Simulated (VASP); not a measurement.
A run of VASP 6.6.1 is set up as follows.

File INCAR:

```
SYSTEM = Cr3Pd
PREC = Accurate
ENCUT = 520
EDIFF = 1E-6
ISMEAR = 0
SIGMA = 0.1
LREAL = .FALSE.
LASPH = .TRUE.
NELM = 80
ALGO = Fast
ISIF = 2
LWAVE = .FALSE.
LCHARG = .FALSE.
GGA = PS
NBANDS = 31
```

The input KPOINTS:

```
Automatic mesh
0
G
  12 12 12
  0 0 0
```

File POSCAR:

```
Cr3Pd
1.0
    3.8745398861      0.0000000000      0.0000000000
    0.0000000000      3.8745398861      0.0000000000
    0.0000000000      0.0000000000      3.8745398861
Cr Pd
3 1
Direct
    0.0000000000      0.5000000000      0.5000000000
    0.5000000000      0.0000000000      0.5000000000
    0.5000000000      0.5000000000      0.0000000000
    0.0000000000      0.0000000000      0.0000000000
```

Potentials or basis: VASP PAW PBE potentials, release 64 (Cr_pv, Pd).

Run with:

```bash
$ cat potpaw_PBE.64/Cr_pv/POTCAR potpaw_PBE.64/Pd/POTCAR > POTCAR
$ mpirun -np 1 vasp_std > vasp.out
```

Question: What does it give for the band gap on the k mesh?

Answer: Zero (bands 23 and 24 overlap by 1.80 eV).

Question: Estimate the pressure.

Answer: -31.2 GPa.

Caveat: the cell stands under tension; the PAW data sets were made with another functional, which shifts forces and pressure a little; the run has no spin polarisation. Spin polarisation is off, so any magnetic state and its effect on volume and gap are missing.

Time and hardware: the PBEsol single point behind this (4 atoms in its input) needed 5.6 min of wall time on one MPI rank of Intel Xeon 8481C. The host was shared, so the time is rough.
